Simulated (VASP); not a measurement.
**BiAuS3: single point with PBE**

BiAuS3:

```xyz
5
Lattice="5.7400 0.0000 0.0000 0.0000 5.7400 0.0000 0.0000 0.0000 5.7400" Properties=species:S:1:pos:R:3 pbc="T T T"
Au    0.0000    0.0000    0.0000
Bi    2.8700    2.8700    2.8700
S     2.8700    2.8700    0.0000
S     2.8700    0.0000    2.8700
S     0.0000    2.8700    2.8700
```

```json
{
 "Program": "VASP 6.6.1",
 "Task": "single point",
 "Functional": "PBE",
 "Potentials or basis": "VASP PAW PBE potentials, release 64 (Au, Bi_d, S)",
 "Cutoff": "500 eV",
 "k mesh": "4 × 4 × 4",
 "Occupations": "gaussian, width 0.05 eV",
 "Spin": "no spin polarisation",
 "Dipole correction": "no",
 "Further INCAR settings": "ALGO = Normal; EDIFF = 1e-06; NBANDS = 30"
}
```

- Pressure: -5.5 GPa
- Band gap on the k mesh: zero (bands 22 and 23 overlap by 0.55 eV)

Levels at points of the mesh, in eV from the Fermi level:
```csv
k point,band 18,band 19,band 20,band 21,band 22,band 23,band 24,band 25,band 26,band 27
"(0.00, 0.00, 0.00)",-0.31,-0.31,-0.31,-0.26,-0.26,-0.26,-0.17,6.03,6.03,6.03
"(0.50, 0.00, 0.00)",-0.55,-0.55,-0.24,-0.24,-0.15,-0.15,0.66,2.49,4.76,5.61
"(0.50, 0.50, 0.00)",-0.87,-0.75,-0.35,-0.35,0.30,0.30,0.81,1.91,1.91,5.24
"(0.50, 0.50, 0.50)",-0.74,-0.74,0.00,0.27,0.27,0.27,0.80,1.35,1.35,1.35
```

Wall time 51 s on 1 thread of Intel Xeon 8481C, with other jobs on the host, peak memory 0.28 GiB.

Caveat: the cell stands under tension; spin-orbit coupling is left out, which moves the levels of the heavy elements.
